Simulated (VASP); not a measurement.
Wanted: the native input for a VASP 6.6.1 run.

```yaml
Task: single point
Functional: LDA
Potentials_or_basis: VASP PAW LDA potentials, release 64 (P)
Cutoff: 400 eV
k_mesh: 12 × 9 × 1
Occupations: gaussian, width 0.04 eV
Spin: no spin polarisation
Dipole_correction: yes
Further_INCAR_settings: ALGO = Normal; EDIFF = 1e-06; NBANDS = 18; NELMDL = -8
```

The structure of P lies in POSCAR:

```
P
1.0
    3.2005620690      0.0000000000      0.0000000000
    0.0000000000      4.4613895507      0.0000000000
    0.0000000000      0.0000000000     23.2351939090
P
4
Direct
    0.5000000000      0.5860255972      0.5883235859
    0.0000000000      0.9139744028      0.5883235859
    0.0000000000      0.0852289969      0.6802719930
    0.5000000000      0.4147710031      0.6802719930
```

One way to write it, as run:

INCAR

```
PREC = Accurate ; ENCUT = 400
EDIFF = 1E-6 ; ISMEAR = 0
SIGMA = 0.04 ; LREAL = F
LASPH = T ; NELM = 120
ALGO = Normal ; ISIF = 2
LWAVE = F ; LCHARG = T
LDIPOL = T ; IDIPOL = 3
DIPOL = 0.5 0.5 0.634 ; LELF = T
LVHAR = T ; LVACPOTAV = T
NBANDS = 18 ; GGA_COMPAT = F
NELMDL = -8
```

KPOINTS

```
regular mesh
0
Gamma
  12 9 1
```

Potentials or basis: VASP PAW LDA potentials, release 64 (P).

The run is started by

```sh
$ cat potpaw_LDA.64/P/POTCAR > POTCAR
$ mpirun -np 1 vasp_std > vasp.out
```

Results of the run:

The largest force is 0.415 eV/Å and the band gap on the k mesh is 0.35 eV (least direct gap 0.36 eV).

Wall time 5 min on 1 thread of Intel Xeon 8481C, on a shared host, peak memory 0.3 GiB.
